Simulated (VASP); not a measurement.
Al17N16 (a cell with a defect): single point with PBE

Al17N16 (a cell with a defect):

```
Al N
1.0
     6.25951    0.00000    0.00000
    -3.12976    5.42090    0.00000
     0.00000    0.00000   10.03481
Al N
17 16
Direct
  0.40290 0.20203 0.17154
  0.15701 0.35022 0.52295
  0.33665 0.17018 0.70482
  0.14362 0.31927 0.99935
  0.31226 0.65149 0.25618
  0.16396 0.80715 0.52678
  0.33399 0.66639 0.76761
  0.14582 0.82098 0.00247
  0.81023 0.16060 0.24074
  0.65369 0.33017 0.47771
  0.82788 0.15984 0.74588
  0.68449 0.34093 0.96790
  0.79868 0.63228 0.24739
  0.66128 0.83430 0.50273
  0.83084 0.67264 0.74695
  0.65280 0.82411 0.00058
  0.10437 0.04261 0.34554
  0.29632 0.14719 0.50607
  0.15804 0.30036 0.20857
  0.33907 0.16816 0.98241
  0.16500 0.34212 0.71028
  0.32744 0.66101 0.44872
  0.15914 0.84921 0.20960
  0.31508 0.65533 0.95888
  0.16900 0.82664 0.71304
  0.84571 0.16217 0.43463
  0.75630 0.37485 0.14598
  0.82197 0.14564 0.93041
  0.68112 0.34370 0.68093
  0.86013 0.70520 0.43739
  0.64140 0.81695 0.19616
  0.82522 0.67511 0.93165
  0.65616 0.82881 0.69058
```

```yaml
Program: VASP 6.6.1
Task: single point
Functional: PBE
Potentials_or_basis: VASP PAW PBE potentials, release 64 (Al, N)
Cutoff: 520 eV
k_mesh: 1 × 1 × 1
Occupations: fermi-dirac, width 0.01 eV
Spin: no spin polarisation
Dipole_correction: no
Charge: 1
Further_INCAR_settings: LREAL = Auto; ALGO = Normal; EDIFF = 1e-06; NBANDS = 88; NELECT = 130.0
```

* Largest force: 0.475 eV/Å

Forces in eV/Å, atoms in the order of the input:
```
Al   0.101 -0.046  0.083
Al   0.143 -0.062  0.232
Al  -0.045 -0.046  0.080
Al   0.094 -0.014  0.030
Al  -0.073  0.034 -0.020
Al  -0.036  0.134  0.256
Al   0.007  0.040 -0.020
Al  -0.056  0.064 -0.026
Al  -0.117  0.115  0.004
Al  -0.160 -0.060 -0.123
Al   0.054 -0.016 -0.098
Al  -0.041  0.015 -0.112
Al   0.165  0.181 -0.212
Al   0.017 -0.070  0.022
Al   0.006  0.022 -0.077
Al  -0.023 -0.036 -0.085
Al   0.261  0.241  0.315
N   -0.162 -0.032 -0.234
N    0.018  0.012  0.024
N   -0.060 -0.031  0.160
N   -0.023 -0.069 -0.066
N    0.127  0.085  0.050
N    0.099  0.098 -0.060
N    0.044 -0.052  0.091
N   -0.032 -0.007 -0.089
N    0.006 -0.119  0.090
N   -0.047 -0.231  0.060
N    0.014 -0.093 -0.007
N    0.006 -0.036 -0.118
N   -0.138 -0.119  0.005
N   -0.048  0.031 -0.057
N   -0.117  0.023  0.022
N    0.014  0.048 -0.116
```

Levels at points of the mesh, in eV from the Fermi level:
```tsv
k point	band 63	band 64	band 65	band 66	band 67	band 68
(0.00, 0.00, 0.00)	-2.88	-2.60	-0.27	0.90	1.76	1.95
```

Wall time 85 s on 1 thread of Intel Xeon 8481C (shared host), peak memory 0.4 GiB.

Caveat: the k points lie up to 1.16 Å⁻¹ apart, too coarse for converged energies, forces and pressures; the cell carries a net charge on a neutralising background, which shifts energy and pressure; the cell is charged against a uniform background, so pressure and absolute levels hang on convention.
